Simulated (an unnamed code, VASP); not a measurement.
**Two plane-wave programs on Al3Sb2P**

File INCAR:

```
SYSTEM = Al3Sb2P
ALGO     = Normal         ! electronic algorithm
EDIFF    = 1E-6           ! SCF threshold, eV
EDIFFG   = -0.01          ! ionic threshold
ENCUT    = 600            ! plane-wave cutoff, eV
GGA      = PE             ! functional
IBRION   = 2              ! ionic algorithm
ISIF     = 3              ! what is computed and relaxed
ISMEAR   = 0              ! smearing method
LASPH    = .True.         ! aspherical terms in the spheres
LCHARG   = .False.        ! write CHGCAR
LREAL    = .False.        ! projectors in reciprocal space
LWAVE    = .False.        ! write WAVECAR
NELM     = 80             ! most SCF steps
NSW      = 100            ! ionic steps
PREC     = Accurate       ! precision mode
SIGMA    = 0.1            ! smearing width, eV
```

File KPOINTS:

```
k-points
0
Gamma
  10 10 6
  0 0 0
```

File POSCAR:

```
Al3Sb2P
1.0
    4.0782979001      0.0000000000      0.0000000000
    0.0000000000      4.0782979001      0.0000000000
    0.0000000000      0.0000000000      8.5986277610
Al Sb P
3 2 1
Direct
    0.5000000000      0.0000000000      1.0160244852
    0.0000000000      0.5000000000      1.0160244852
    0.0000000000      0.0000000000      0.2155559978
    0.5000000000      0.5000000000      0.3732975594
    0.0000000000      0.0000000000      0.5263245304
    0.5000000000      0.5000000000      0.8527729721
```

Input for the unnamed code:

```yaml
crystal:
  lattice:
    - [4.0782979001, 0.0, 0.0]
    - [0.0, 4.0782979001, 0.0]
    - [0.0, 0.0, 8.598627761]
  atoms:
    - { symbol: Al, position: [0.5, 0.0, 1.0160244852] }
    - { symbol: Al, position: [0.0, 0.5, 1.0160244852] }
    - { symbol: Al, position: [0.0, 0.0, 0.2155559978] }
    - { symbol: Sb, position: [0.5, 0.5, 0.3732975594] }
    - { symbol: Sb, position: [0.0, 0.0, 0.5263245304] }
    - { symbol: P, position: [0.5, 0.5, 0.8527729721] }
basis:
  ecutwfc: 420
kpoints:
  mp_grid: { grid: [10, 10, 6] }
hamiltonian:
  xc: pbe
scf:
  occupations: { method: gaussian, width: 0.1 }
output:
  forces: true
  stress: true
  eigenvalues: true
  write_density: true
  write_potential: true
  elf: true
  volumetric_format: npy
relax:
  adjacent_minimum: "off"
  f_tol: 0.01
  max_steps: 80
  cell: { stress_tol: 0.05 }
```

Change from the starting cell: species swapped into the Zr2P3S type (P4mm, No. 99).

Alike in both runs: task relaxation of cell and atoms; functional PBE; k mesh 10 × 10 × 6; occupations gaussian, width 0.1 eV; no spin polarisation.

```csv
,VASP,unnamed code
version,VASP 6.6.1,unnamed code
potentials or method,"VASP PAW PBE potentials, release 64 (Al, Sb, P)","scalar-relativistic, plane waves, PAW"
plane-wave cutoff (eV),600,420
valence electrons in the cell,24,44
```

```tsv
	VASP	unnamed code	unnamed code less VASP
gap on the k mesh at the Fermi level, each at its own relaxed structure (eV)	none	none	-
relaxed volume (Å³/atom)	23.83	23.84	+0.008
relaxed length of the cell vector where the two differ most in proportion (Å)	8.602	8.599	-0.0038
```

A gap of «none» marks a metal or a gap that the smearing closes. VASP's potentials hold 24 valence electrons a cell and the unnamed code's 44, so a difference there can come from the potentials and not from the codes.

Neither program's run includes spin-orbit coupling.

Run times:

- unnamed code: 167 s of wall time on 1 thread of an AMD EPYC (Zen 3), started by `dft run input.yaml --threads 1 --pin off --max-ram 2560MiB --backend cpu --events-out ev --progress --plain --runs-dir out`.

Each run was timed once on a host shared with other jobs, which can slow it. The unnamed code's time covers its whole relaxation, of 2 steps. The unnamed code was a development build.
